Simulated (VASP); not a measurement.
Input of a VASP 6.6.1 run:

INCAR

```
PREC = Accurate
ENCUT = 500
EDIFF = 1E-6
ISMEAR = 0
SIGMA = 0.15
LREAL = False
LASPH = True
NELM = 200
ALGO = Normal
ISIF = 2
LWAVE = False
LCHARG = True
GGA = PE
LELF = True
LVHAR = True
NBANDS = 28
GGA_COMPAT = False
LMAXMIX = 6
```

Contents of KPOINTS:

```
regular mesh
0
Gamma
  2 2 3
```

File POSCAR:

```
PrYSe3
1.0
    3.0771387668     -5.7778663912     -0.0718182148
    3.0771387668      5.7778663912     -0.0718182148
   -1.3612828749      0.0000000000      5.2157849801
Pr Y Se
1 1 3
Direct
    0.0000000000      0.0000000000      0.0000000000
    0.5000000000      0.5000000000      0.5000000000
    0.5000000000      0.5000000000      0.0000000000
    0.2454470027      0.7545529973      0.0000000000
    0.7545529973      0.2454470027      0.0000000000
```

Potentials or basis: VASP PAW PBE potentials, release 64 (Pr_3, Y_sv, Se), 4f in core.

Run with:

```sh
$ cat potpaw_PBE.64/Pr_3/POTCAR potpaw_PBE.64/Y_sv/POTCAR potpaw_PBE.64/Se/POTCAR > POTCAR
$ mpirun -np 1 vasp_std > vasp.out
```

Question: Predict the largest force.

Answer: 0.012 eV/Å.

Question: What does it give for the pressure?

Answer: 0.1 GPa.

Question: Estimate the band gap on the k mesh.

Answer: Zero (bands 20 and 21 overlap by 0.82 eV).

Stress tensor (GPa, compression positive):
```
 0.08  0.00 -0.04
 0.00 -0.03  0.00
-0.04  0.00  0.16
```

Caveat: the k points lie up to 0.60 Å⁻¹ apart, too coarse for converged energies and pressures of a metal; spin-orbit coupling is left out, which moves the levels of the heavy elements; the 4f electrons are frozen in the core, so they carry no moment and show no levels; the run has no spin polarisation. Spin polarisation is off, so any magnetic state and its effect on volume and gap are missing.

The PBE single point behind this (5 atoms in its input) took 56 s of wall time on one MPI rank of AMD EPYC 7R43 (Zen 3). The host was shared, so the time is rough.
